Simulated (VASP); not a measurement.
# TaN (Fm-3m) in VASP: single point with PBE+D3(BJ)

Aim: the single point of TaN with PBE+D3(BJ).

All numbers are computed with VASP 6.6.1; they aren't measurements. Logs are shortened: lines on timing, memory, paths and dates and some standing lists are left out, and cuts for length are marked.

## (1) The cell of the first run

It takes space group Fm-3m (No. 225, cubic). Conventional cell: a = 4.384 Å, b = 4.384 Å, c = 4.384 Å, α = 90.00°, β = 90.00°, γ = 90.00°. Ta (site symmetry m-3m) has 6 N at 2.19 Å within 2.9 Å. Within 2.9 Å of N (site symmetry m-3m) lie 6 Ta at 2.19 Å.

## (2) Single point, PBE+D3(BJ)

Input file INCAR:

```
SYSTEM = TaN
  PREC = Accurate
  ENCUT = 600
  EDIFF = 1E-6
  ISMEAR = 0
  SIGMA = 0.1
  LREAL = .False.
  LASPH = .True.
  NELM = 120
  ALGO = Normal
  ISIF = 2
  LWAVE = .False.
  LCHARG = .False.
  GGA = PE
  IVDW = 12
  NBANDS = 15
  GGA_COMPAT = .False.
```

Input file KPOINTS:

```
regular mesh
0
Gamma
  16 16 16
  0 0 0
```

Input file POSCAR:

```
TaN
1.0
    0.0000000000      2.1921251055      2.1921251055
    2.1921251055      0.0000000000      2.1921251055
    2.1921251055      2.1921251055      0.0000000000
Ta N
1 1
Direct
    0.0000000000      0.0000000000      0.0000000000
    0.5000000000      0.5000000000      0.5000000000
```

Potentials or basis: VASP PAW PBE potentials, release 64 (Ta_pv, N).

Run with:

```console
cat potpaw_PBE.64/Ta_pv/POTCAR potpaw_PBE.64/N/POTCAR > POTCAR
mpirun -np 1 vasp_std > vasp.out
```

OUTCAR:

```text
SYSTEM = TaN
   PREC = Accurate
   ENCUT = 600
   EDIFF = 1E-6
   ISMEAR = 0
   LREAL = .False.
   LASPH = .True.
   NELM = 120
   ISIF = 2
   GGA = PE
   IVDW = 12
 IVDW          = 12

 ion  position               nearest neighbor table
   1  0.000  0.000  0.000-   2 2.19   2 2.19   2 2.19   2 2.19   2 2.19   2 2.19
   2  0.500  0.500  0.500-   1 2.19   1 2.19   1 2.19   1 2.19   1 2.19   1 2.19

  LATTYP: Found a face centered cubic cell.
 ALAT       =     4.3842502110

  Lattice vectors:

 A1 = (   0.0000000000,   2.1921251055,   2.1921251055)
 A2 = (   2.1921251055,   0.0000000000,   2.1921251055)
 A3 = (   2.1921251055,   2.1921251055,   0.0000000000)

Analysis of symmetry for initial positions (statically):
=====================================================================
 Subroutine PRICEL returns:
 Original cell was already a primitive cell.

 Routine SETGRP: Setting up the symmetry group for a
 face centered cubic supercell.

 Subroutine GETGRP returns: Found 48 space group operations
 (whereof 48 operations were pure point group operations)
 out of a pool of 48 trial point group operations.

The static configuration has the point symmetry O_h .

Analysis of symmetry for dynamics (positions and initial velocities):
=====================================================================
 Subroutine PRICEL returns:
 Original cell was already a primitive cell.

 Routine SETGRP: Setting up the symmetry group for a
 face centered cubic supercell.

 Subroutine GETGRP returns: Found 48 space group operations
 (whereof 48 operations were pure point group operations)
 out of a pool of 48 trial point group operations.

The dynamic configuration has the point symmetry O_h .

 Subroutine INISYM returns: Found 48 space group operations
 (whereof 48 operations are pure point group operations),
 and found     1 'primitive' translations

----------------------------------------------------------------------------------------

                                     Primitive cell

  volume of cell :      21.0681

  direct lattice vectors                    reciprocal lattice vectors
     0.000000000  2.192125106  2.192125106    -0.228089172  0.228089172  0.228089172
     2.192125106  0.000000000  2.192125106     0.228089172 -0.228089172  0.228089172
     2.192125106  2.192125106  0.000000000     0.228089172  0.228089172 -0.228089172

  length of vectors
     3.100133055  3.100133055  3.100133055     0.395062034  0.395062034  0.395062034

  position of ions in fractional coordinates (direct lattice)
     0.000000000  0.000000000  0.000000000
     0.500000000  0.500000000  0.500000000

  ion indices of the primitive-cell ions
   primitive index   ion index
                 1           1
                 2           2

----------------------------------------------------------------------------------------

 KPOINTS: regular mesh

Automatic generation of k-mesh.
 Grid dimensions read from file:
 generate k-points for:   16   16   16

 Generating k-lattice:

  Cartesian coordinates                     Fractional coordinates (reciprocal lattice)
    -0.014255573  0.014255573  0.014255573     0.062500000  0.000000000  0.000000000
     0.014255573 -0.014255573  0.014255573     0.000000000  0.062500000  0.000000000
     0.014255573  0.014255573 -0.014255573     0.000000000  0.000000000  0.062500000

  Length of vectors
     0.024691377  0.024691377  0.024691377

  Shift w.r.t. Gamma in fractional coordinates (k-lattice)
     0.000000000  0.000000000  0.000000000

 Subroutine IBZKPT returns following result:
 ===========================================

 Found    145 irreducible k-points:

 Following reciprocal coordinates:
            Coordinates               Weight
  0.000000  0.000000  0.000000      1.000000
  0.062500  0.000000  0.000000      8.000000
  0.125000  0.000000  0.000000      8.000000
  0.187500  0.000000  0.000000      8.000000
  0.250000  0.000000  0.000000      8.000000
  0.312500  0.000000  0.000000      8.000000
[... 16 lines left out ...]
 -0.125000  0.062500  0.000000     24.000000
 -0.062500  0.062500  0.000000     12.000000
 [... further k-points ...]
   k-points           NKPTS =    145   k-points in BZ     NKDIM =    145   number of bands    NBANDS=     15
   number of dos      NEDOS =    301   number of ions     NIONS =      2
   total plane-waves  NPLWV =  21952
   dimension x,y,z NGX =    28 NGY =   28 NGZ =   28
   dimension x,y,z NGXF=    56 NGYF=   56 NGZF=   56
   ions per type =               1   1
   NGX,Y,Z   is equivalent  to a cutoff of  15.02, 15.02, 15.02 a.u.
   NGXF,Y,Z  is equivalent  to a cutoff of  30.03, 30.03, 30.03 a.u.
 SYSTEM =  TaN
   PREC   = accura    normal or accurate (medium, high low for compatibility)
   ISTART =      0    job   : 0-new  1-cont  2-samecut
   ICHARG =      2    charge: 1-file 2-atom 10-const
   ISPIN  =      1    spin polarized calculation?
   LNONCOLLINEAR =      F non collinear calculations
   LSORBIT =      F    spin-orbit coupling
   LASPH  =      T    aspherical Exc in radial PAW
   ENCUT  =  600.0 eV  44.10 Ry    6.64 a.u.   6.19  6.19  6.19*2*pi/ulx,y,z
   NELM   =    120;   NELMIN=  2; NELMDL= -5     # of ELM steps
   EDIFF  = 0.1E-05   stopping-criterion for ELM
   LREAL  =      F    real-space projection
   EDIFFG = 0.1E-04   stopping-criterion for IOM
   NSW    =      0    number of steps for IOM
   IBRION =     -1    ionic relax: 0-MD 1-quasi-New 2-CG
   NFREE  =      0    steps in history (QN), initial steepest desc. (CG)
   ISIF   =      2    stress and relaxation
   ISYM   =      2    0-nonsym 1-usesym 2-fastsym
   POTIM  = 0.5000    time-step for ionic-motion
   TEBEG  =    0.0;   TEEND  =   0.0 temperature during run
   PSTRESS=    0.0 pullay stress
   NELECT =      16.0000    total number of electrons
   NUPDOWN=      -1.0000    fix difference up-down
   EMIN   =  10.00;   EMAX   =-10.00  energy-range for DOS
   EFERMI =   0.00;   METHOD = LEGACY
   ISMEAR =     0;   SIGMA  =   0.10  broadening in eV -4-tet -1-fermi 0-gaus
   EFERMI_NEDOS =   21; number of points for ismear=-14 and -15
   IALGO  =     38    algorithm
   IMIX   =      4    mixing-type and parameters
     AMIX     =   0.40;   BMIX     =  1.00
     AMIX_MAG =   1.60;   BMIX_MAG =  1.00
  volume/ion in A,a.u.               =      10.53        71.09
  Fermi-wavevector in a.u.,A,eV,Ry     =   1.493618  2.822528 30.353159  2.230894
  Thomas-Fermi vector in A             =   2.605995
   LORBIT       =      0    0 simple, 1 ext, 2 COOP (PROOUT), +10 PAW based schemes
   GGA     = PE    functional components
   LHFCALC =     F    Hartree Fock is set to
   AEXX    =    0.0000 exact exchange contribution
   IVDW    =    12    specifies the selected vdW correction
   LEPSILON=     F    determine dielectric tensor
   LRPA    =     F    only Hartree local field effects (RPA)
 non-spin polarized calculation
 Gauss-broadening in eV      SIGMA  =   0.10
  energy-cutoff  :      600.00
  volume of cell :       21.07
 maximum number of plane-waves:       725
 NGX is ok and might be reduce to    28

 number of electron      16.0000000 magnetization

 Free energy of the ion-electron system (eV)
  ---------------------------------------------------
  ext. energy  EPLUGINS =         0.00000000
  ---------------------------------------------------
  free energy    TOTEN  =       -21.81431348 eV

  energy without entropy =      -21.80866219  energy(sigma->0) =      -21.81148784

 E-fermi :   9.6457     XC(G=0): -13.4890

 val. band max:        9.6328618427   @ k =  -0.2500   0.3750   0.1250
 cond. band min:       9.6489468553   @ k =  -0.3125   0.3125   0.1250
 fundamental gap:      0.0160850126
 Fermi energy:         9.6457324291

 k-point     1 :       0.0000    0.0000    0.0000
  band No.  band energies     occupation
      1     -26.1064      2.00000
      2     -26.1064      2.00000
      3     -26.1064      2.00000
      4      -9.2898      2.00000
      5       5.7975      2.00000
      6       5.7975      2.00000
      7       5.7975      2.00000
      8       7.5208      2.00000
      9       7.5208      2.00000
     10       7.5208      2.00000
     11       9.7188      0.30129
     12       9.7188      0.30128
     13      11.2504      0.00000
     14      19.0614      0.00000
     15      22.0380      0.00000

 k-point     2 :       0.0625    0.0000    0.0000
  band No.  band energies     occupation
      1     -26.1428      2.00000
      2     -26.1096      2.00000
      3     -26.1096      2.00000
      4      -9.1930      2.00000
      5       5.2835      2.00000
      6       5.4533      2.00000
      7       5.4533      2.00000
      8       7.6804      2.00000
      9       7.6804      2.00000
     10       7.7498      2.00000
     11      10.1154      0.00000
     12      10.1154      0.00000
     13      11.5417      0.00000
     14      19.3602      0.00000
     15      22.0380      0.00000

 k-point     3 :       0.1250    0.0000    0.0000
  band No.  band energies     occupation
      1     -26.2451      2.00000
      2     -26.1190      2.00000
      3     -26.1190      2.00000
      4      -8.9132      2.00000
      5       4.2404      2.00000
      6       4.7408      2.00000
      7       4.7408      2.00000
      8       8.0523      2.00000
      9       8.0523      2.00000
     10       8.0900      2.00000
     11      11.0798      0.00000
     12      11.0798      0.00000
     13      12.2851      0.00000
     14      20.1874      0.00000
     15      22.0377      0.00000
[... 343 lines left out ...]
 k-point    23 :      -0.1250    0.0625    0.0000
  band No.  band energies     occupation
      1     -26.3045      2.00000
      2     -26.1512      2.00000
      3     -26.1145      2.00000
      4      -8.7126      2.00000
      5       3.5839      2.00000
      6       4.1832      2.00000
      7       4.6628      2.00000
      8       7.9965      2.00000
      9       8.2142      2.00000
     10       8.8187      2.00000
     11      10.7510      0.00000
     12      12.1889      0.00000
     13      12.9554      0.00000
     14      20.7688      0.00000
     15      22.0374      0.00000

 k-point    24 :      -0.0625    0.0625    0.0000
  band No.  band energies     occupation
      1     -26.1931      2.00000
      2     -26.1292      2.00000
      3     -26.1085      2.00000
      4      -9.0371      2.00000
      5       4.5820      2.00000
      6       4.9007      2.00000
      7       5.2473      2.00000
      8       7.6973      2.00000
      9       7.9159      2.00000
     10       8.2321      2.00000
     11      10.1445      0.00000
     12      11.0120      0.00000
     13      12.0588      0.00000
     14      19.8347      0.00000
     15      22.0378      0.00000

 [... further k-points ...]

------------------------ aborting loop because EDIFF is reached ----------------------------------------

 Edisp (eV)   -0.95390

 E8    (eV) :    -0.4412

  FORCE on cell =-STRESS in cart. coord.  units (eV):
  Direction    XX          YY          ZZ          XY          YZ          ZX
  --------------------------------------------------------------------------------------
  -------------------------------------------------------------------------------------
  Total       0.13010     0.13010     0.13010     0.00000     0.00000     0.00000
  in kB       9.89375     9.89375     9.89375     0.00000     0.00000     0.00000
  external pressure =        9.89 kB  Pullay stress =        0.00 kB

 VOLUME and BASIS-vectors are now :
 -----------------------------------------------------------------------------
  energy-cutoff  :      600.00
  volume of cell :       21.07
      direct lattice vectors                 reciprocal lattice vectors
     0.000000000  2.192125106  2.192125106    -0.228089172  0.228089172  0.228089172
     2.192125106  0.000000000  2.192125106     0.228089172 -0.228089172  0.228089172
     2.192125106  2.192125106  0.000000000     0.228089172  0.228089172 -0.228089172

 POSITION                                       TOTAL-FORCE (eV/Angst)
 -----------------------------------------------------------------------------------
      0.00000      0.00000      0.00000        -0.000000     -0.000000     -0.000000
      2.19213      2.19213      2.19213         0.000000      0.000000      0.000000
 -----------------------------------------------------------------------------------
    total drift:                                0.000000      0.000000      0.000000

  FREE ENERGIE OF THE ION-ELECTRON SYSTEM (eV)
  ---------------------------------------------------
  free  energy   TOTEN  =       -22.7682151287 eV

  energy  without entropy=      -22.7625638480  energy(sigma->0) =      -22.76538949
```

Run time: 69 s. Hardware: 1 thread of Intel Xeon 8481C, shared host; peak memory 0.21 GiB.

Results:

```
Free energy                : -22.7682 eV
Pressure                   : 1.0 GPa
Band gap on the k mesh     : zero (bands 8 and 9 overlap by 4.06 eV)
Dispersion energy per atom : -0.477 eV
```

Caveat: spin-orbit coupling is left out, which moves the levels of the heavy elements.
